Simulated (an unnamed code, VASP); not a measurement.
# InGa2N3: VASP beside the unnamed code

Contents of INCAR:

```
SYSTEM = InGa2N3
PREC = Accurate
ENCUT = 600
EDIFF = 1E-6
ISMEAR = 0
SIGMA = 0.1
LREAL = .False.
LASPH = .True.
NELM = 200
ALGO = Normal
ISIF = 2
LWAVE = .False.
LCHARG = .True.
ISPIN = 2
MAGMOM = 0 0 0 1 1 1
LORBIT = 11
GGA = PE
LELF = .True.
LVHAR = .True.
NBANDS = 40
GGA_COMPAT = .False.
```

The input KPOINTS:

```
regular mesh
0
Gamma
  6 6 6
  0 0 0
```

The input POSCAR:

```
InGa2N3
1.0
    5.6079568900      0.0000000000      0.0000000000
   -2.8039784400      4.8566331300      0.0000000000
    0.0000000000      0.0000000000      3.2876752000
In Ga N
1 2 3
Direct
    0.0000000000      0.0000000000      0.5000000000
    0.6666666700      0.3333333300      0.5000000000
    0.3333333300      0.6666666700      0.5000000000
    0.0000000000      0.5000000000      0.0000000000
    0.5000000000      0.5000000000      0.0000000000
    0.5000000000      0.0000000000      0.0000000000
```

Input for the unnamed code:

```yaml
crystal:
  lattice:
    - [5.60795689, 0.0, 0.0]
    - [-2.80397844, 4.85663313, 0.0]
    - [0.0, 0.0, 3.2876752]
  atoms:
    - { symbol: In, position: [0.0, 0.0, 0.5] }
    - { symbol: Ga, position: [0.66666667, 0.33333333, 0.5] }
    - { symbol: Ga, position: [0.33333333, 0.66666667, 0.5] }
    - { symbol: "N", position: [0.0, 0.5, 0.0], spin: 1.0 }
    - { symbol: "N", position: [0.5, 0.5, 0.0], spin: 1.0 }
    - { symbol: "N", position: [0.5, 0.0, 0.0], spin: 1.0 }
basis:
  ecutwfc: 420
kpoints:
  mp_grid: { grid: [6, 6, 6] }
hamiltonian:
  xc: pbe
scf:
  occupations: { method: gaussian, width: 0.1 }
  lower_state_search: "off"
output:
  forces: true
  stress: true
  eigenvalues: true
  populations: true
magnetization:
  spin_polarized: true
```

Change from the starting cell: species swapped into the DyB2Rh3 type (P6/mmm, No. 191).

Alike in both runs: task single point; functional PBE; k mesh 6 × 6 × 6; occupations gaussian, width 0.1 eV; collinear spin.

|  | VASP | unnamed code |
| --- | --- | --- |
| version | VASP 6.6.1 | unnamed code |
| potentials or method | VASP PAW PBE potentials, release 64 (In_d, Ga_d, N) | scalar-relativistic, plane waves, PAW |
| plane-wave cutoff (eV) | 600 | 420 |
| valence electrons in the cell | 54 | 54 |

|  | VASP | unnamed code | unnamed code less VASP |
| --- | --- | --- | --- |
| gap on the k mesh at the Fermi level (eV) | none | none | - |
| pressure (GPa) | -13.5 | -13.6 | -0.08 |
| traceless stress, the component that is largest in VASP (GPa) | -17.52 | -17.62 | -0.099 |
| net moment per atom (μB) | 0.31 | 0.30 | -0.003 |
| size of the moment on the site where the two differ most (μB) | 0.46 | 0.56 | +0.100 |

Site moments also hang on the region over which each program counts them. A gap of «none» marks a metal or a gap that the smearing closes. With one functional, cell and mesh, what is left measures potentials, basis and numerics.

How long it took:

- unnamed code: 40 s of wall time on 1 thread of an Intel Xeon at 2.5 GHz (Skylake/Cascade Lake), started by `dft run input.yaml --threads 1 --pin off --max-ram 2560MiB --backend cpu --events-out ev --progress --plain --runs-dir out`.

Each time is that of a single run on a shared host, so it is rough. A time includes anything else that the run computed. The unnamed code was a development build. These times show the scale of the cost.
